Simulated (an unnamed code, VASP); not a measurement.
One calculation of Re, two programs

POSCAR

```
Re
1.0
    0.0000000000      1.9947500000      1.9750000000
    1.9750000000      0.0000000000      1.9750000000
    1.9750000000      1.9947500000      0.0000000000
Re
1
Direct
    0.0000000000      0.0000000000      0.0000000000
```

Contents of INCAR.step1:

```
PREC = Accurate
ENCUT = 520
ISMEAR = 0
SIGMA = 0.15
LREAL = False
LASPH = True
NELM = 60
NBANDS = 10
GGA = PE
ALGO = Normal
EDIFF = 1E-4
LWAVE = True
LCHARG = False
```

INCAR.step2

```
PREC = Accurate
ENCUT = 520
EDIFF = 1E-6
ISMEAR = 0
SIGMA = 0.15
LREAL = False
LASPH = True
NELM = 60
ALGO = Normal
ISIF = 2
LWAVE = False
LCHARG = True
METAGGA = R2SCAN
LMIXTAU = True
LELF = True
LVHAR = True
NBANDS = 10
ISTART = 1
```

The input KPOINTS:

```
regular mesh
0
Gamma
  20 20 20
```

Input for the unnamed code:

```yaml
crystal:
  lattice:
    - [0.0, 1.99475, 1.975]
    - [1.975, 0.0, 1.975]
    - [1.975, 1.99475, 0.0]
  atoms:
    - { symbol: Re, position: [0.0, 0.0, 0.0] }
basis:
  ecutwfc: 500
kpoints:
  mp_grid: { grid: [20, 20, 20] }
hamiltonian:
  xc: r2scan
scf:
  occupations: { method: gaussian, width: 0.15 }
output:
  forces: true
  stress: true
  eigenvalues: true
```

Change from the starting cell: strain +0.0100 x Voigt [0, 1, 0, 0, 0, 0], atoms carried along.

Alike in both runs: task single point; functional r2SCAN; k mesh 20 × 20 × 20; occupations gaussian, width 0.15 eV; no spin polarisation.

|  | VASP | unnamed code |
| --- | --- | --- |
| version | VASP 6.6.1 | unnamed code |
| potentials or method | VASP PAW PBE potentials, release 64 (Re) | scalar-relativistic, plane waves, PAW |
| plane-wave cutoff (eV) | 520 | 500 |
| valence electrons in the cell | 7 | 15 |

The unnamed code gave:

* gap on the k mesh at the Fermi level (eV): none
* pressure (GPa): -18.5
* traceless stress, the component that is largest in VASP (GPa): -1.75

**Question.** Estimate VASP's values.

**Answer.** gap on the k mesh at the Fermi level (eV): none; pressure (GPa): -18.8; traceless stress, the component that is largest in VASP (GPa): -1.74.

VASP's potentials were made for PBE, not for r2SCAN. A gap of «none» marks a metal or a gap that the smearing closes. VASP's potentials hold 7 valence electrons a cell and the unnamed code's 15, so a difference there can come from the potentials and not from the codes.

Spin-orbit coupling is off throughout.

Time and hardware:

- unnamed code: 6.5 s of wall time on 1 thread of a virtual AMD Turin (Zen 5), started by `dft run input.yaml --threads 1 --pin off --max-ram 2560MiB --backend cpu --events-out ev --progress --plain --runs-dir out`.

Each run was timed once on a shared host, so it is rough. A run may also have computed things that aren't shown. The unnamed code was a development build.
